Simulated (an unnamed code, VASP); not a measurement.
# Co in VASP and in the unnamed code

```xyz
4
Lattice="2.4952 0.0000 0.0000 -1.2476 2.1609 0.0000 0.0000 0.0000 8.0817" Properties=species:S:1:pos:R:3 pbc="T T T"
Co   -1.2476    2.1609    0.0000
Co    1.2476    2.1609    4.0409
Co    0.0000    1.4406    2.0204
Co    1.2476    0.7203    6.0613
```

Alike in both runs: task single point; functional PBE; k mesh 19 × 19 × 5; occupations fermi-dirac, width 0.05 eV; collinear spin.

|  | VASP | unnamed code |
| --- | --- | --- |
| version | VASP 6.6.1 | unnamed code |
| potentials or method | VASP PAW PBE potentials, release 64 (Co) | plane waves (420 eV) with PAW, scalar-relativistic |
| plane-wave cutoff (eV) | 520 | 420 |
| valence electrons in the cell | 36 | 68 |

The unnamed code gave:

| Property | Result |
| --- | --- |
| net moment per atom (μB) | 1.64 |
| size of the moment on the site where the two differ most (μB) | 1.72 |

Problem. Estimate VASP's values.

Solution. net moment per atom (μB): 1.63; size of the moment on the site where the two differ most (μB): 1.66.

Site moments also hang on the region over which each program counts them. The functional is the same, so the differences come from potentials, cutoffs and numerics. VASP's potentials hold 36 valence electrons a cell and the unnamed code's 68, so a difference there can come from the potentials and not from the codes.

Run times:

- unnamed code: 65 s of wall time on 1 thread of an Intel Xeon Platinum 8259CL (Skylake/Cascade Lake), started by `dft run input.yaml --threads 1 --pin off --max-ram 3584MiB --backend cpu --events-out ev --progress --plain --runs-dir out`.

Each time is that of a single run on a host shared with other jobs, which can slow it. A run may also have computed things that aren't shown. The unnamed code was a development build.
